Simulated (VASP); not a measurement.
Here is a VASP 6.6.1 calculation.

INCAR

```
SYSTEM = ZnCu
ALGO = Normal
EDIFF = 1E-7
EDIFFG = -0.01
ENCUT = 600
GGA = PE
GGA_COMPAT = .False.
IBRION = 2
ISIF = 3
ISMEAR = 0
LASPH = .True.
LCHARG = .False.
LREAL = .False.
LWAVE = .False.
NELM = 120
NELMIN = 4
NSW = 80
PREC = Accurate
SIGMA = 0.1
```

Contents of KPOINTS:

```
k-points
0
Gamma
  10 10 10
  0 0 0
```

Contents of POSCAR:

```
ZnCu
1.0
    2.9450000000      0.0000000000      0.0000000000
    0.0000000000      2.9450000000      0.0000000000
    0.0000000000      0.0000000000      2.9450000000
Zn Cu
1 1
Direct
    0.5000000000      0.5000000000      0.5000000000
    0.0000000000      0.0000000000      0.0000000000
```

Potentials or basis: VASP PAW PBE potentials, release 64 (Zn, Cu).

Run with:

```sh
$ cat potpaw_PBE.64/Zn/POTCAR potpaw_PBE.64/Cu/POTCAR > POTCAR
$ mpirun -np 1 vasp_std > vasp.out
```

**Question.** Estimate the band gap on the k mesh.

**Answer.** Zero (an odd number of electrons rules out a gap without spin polarisation).

**Question.** Predict the space group after relaxing (to 0.1 Å).

**Answer.** Pm-3m (No. 221).

Step by step:
| step | energy change (eV) | largest force (eV/Å) | pressure (GPa) | volume (Å³) |
| --- | --- | --- | --- | --- |
| 1 | 0.0000 | 0.0000 | 2.96 | 25.54 |
| 2 | -0.0046 | 0.0000 | -1.08 | 26.42 |
| 3 | -0.0055 | 0.0000 | 0.01 | 26.16 |

PBE usually gives volumes a little too large and moduli too small. Zero-point motion and thermal expansion aren't in these numbers.

Cost: the PBE cell relaxation behind this (2 atoms in its input) needed 35 s (wall time) on one MPI rank of Intel Xeon 8481C. The host was shared, so the time is rough.
